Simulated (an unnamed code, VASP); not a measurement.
## One calculation of Hg, two programs

File INCAR:

```
PREC = Accurate
ENCUT = 500
EDIFF = 1E-6
ISMEAR = 1
SIGMA = 0.031
LREAL = False
LASPH = True
NELM = 120
ALGO = Normal
ISIF = 2
LWAVE = False
LCHARG = False
GGA = RE
NBANDS = 12
GGA_COMPAT = False
```

KPOINTS

```
Automatic mesh
0
Gamma
  8 8 8
```

The input POSCAR:

```
Hg
1.0
    0.0000000000      2.3919113801      2.3919113801
    2.3919113801      0.0000000000      2.3919113801
    2.3919113801      2.3919113801      0.0000000000
Hg
1
Direct
    0.0000000000      0.0000000000      0.0000000000
```

Input for the unnamed code:

```yaml
crystal:
  lattice:
    - [0.0, 2.3919113801, 2.3919113801]
    - [2.3919113801, 0.0, 2.3919113801]
    - [2.3919113801, 2.3919113801, 0.0]
  atoms:
    - { symbol: Hg, position: [0.0, 0.0, 0.0] }
basis:
  ecutwfc: 420
kpoints:
  mp_grid: { grid: [8, 8, 8] }
hamiltonian:
  xc: revpbe
scf:
  occupations: { method: cold, width: 0.031 }
output:
  forces: true
  stress: true
  eigenvalues: true
```

Alike in both runs: task single point; functional revPBE; k mesh 8 × 8 × 8; no spin polarisation.

|  | VASP | unnamed code |
| --- | --- | --- |
| version | VASP 6.6.1 | unnamed code |
| potentials or method | VASP PAW PBE potentials, release 64 (Hg) | scalar-relativistic, plane waves, PAW |
| plane-wave cutoff (eV) | 500 | 420 |
| occupations | methfessel-paxton of order 1, width 0.031 eV | cold, width 0.031 eV |
| valence electrons in the cell | 12 | 20 |

```tsv
	VASP	unnamed code	unnamed code less VASP
gap on the k mesh at the Fermi level (eV)	none	none	-
pressure (GPa)	3.7	3.5	-0.13
```

VASP's potentials were made for PBE, not for revPBE. A gap of «none» marks a metal or a gap that the smearing closes. VASP's potentials hold 12 valence electrons a cell and the unnamed code's 20, so a difference there can come from the potentials and not from the codes.

Spin-orbit coupling is off throughout.

How long it took:

|  | unnamed code | VASP |
| --- | --- | --- |
| wall time | 1.8 s | not given |
| run on | 1 thread | 1 core |
| processor | not recorded | Intel Xeon Platinum 8259CL (Skylake/Cascade Lake) |
| launch command | `dft run input.yaml --threads 1 --pin off --max-ram 1331MiB --backend cpu --events-out ev --progress --plain --runs-dir out` | `mpirun -np 1 vasp_std > vasp.out` |

Each run was timed once on a host shared with other jobs, which can slow it. A run may also have computed things that aren't shown. The unnamed code was a development build. These times show the scale of the cost.
